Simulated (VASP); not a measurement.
Set up this calculation in VASP 6.6.1, as the native input.

* Task: single point
* Functional: PBE
* Potentials or basis: VASP PAW PBE potentials, release 64 (Nb_sv, P)
* Cutoff: 520 eV
* k mesh: 6 × 6 × 6
* Occupations: gaussian, width 0.1 eV
* Spin: no spin polarisation
* Dipole correction: no
* Further INCAR settings: ALGO = Normal; EDIFF = 1e-06; NBANDS = 32

The structure of NbP2 lies in POSCAR:

```
NbP2
1.0
   -1.6116536516      1.6116536516      9.3298011355
    1.6116536516     -1.6116536516      9.3298011355
    1.6116536516      1.6116536516     -9.3298011355
Nb P
2 4
Direct
    0.0000000000      0.0000000000      0.0000000000
    0.7500000000      0.2500000000      0.5000000000
    0.4303102774      0.4303102774      0.0000000000
    0.1803102774      0.6803102774      0.5000000000
    0.3196897226      0.8196897226      0.5000000000
    0.5696897226      0.5696897226      0.0000000000
```

One way to write it, as run:

INCAR

```
SYSTEM = NbP2
ALGO = Normal
EDIFF = 1E-6
ENCUT = 520
GGA = PE
ISIF = 2
ISMEAR = 0
LASPH = .True.
LCHARG = .False.
LREAL = .False.
LWAVE = .False.
NBANDS = 32
NELM = 80
PREC = Accurate
SIGMA = 0.1
```

KPOINTS

```
k-points
0
Gamma
  6 6 6
  0 0 0
```

Potentials or basis: VASP PAW PBE potentials, release 64 (Nb_sv, P).

Run with:

```console
$ cat potpaw_PBE.64/Nb_sv/POTCAR potpaw_PBE.64/P/POTCAR > POTCAR
$ mpirun -np 1 vasp_std > vasp.out
```

It gave:

```json
{
 "Pressure": "-0.2 GPa",
 "Largest force": "0.055 eV/Å",
 "Band gap on the k mesh": "zero (band 23 reaches 10.63 eV, above the bottom of band 24 at 9.63 eV)"
}
```

Caveat: the k points lie up to 0.46 Å⁻¹ apart.

Wall time 6.7 min on 1 thread of Intel(R) Xeon(R) 6975P-C (Granite Rapids), on a shared host, peak memory 0.68 GiB.
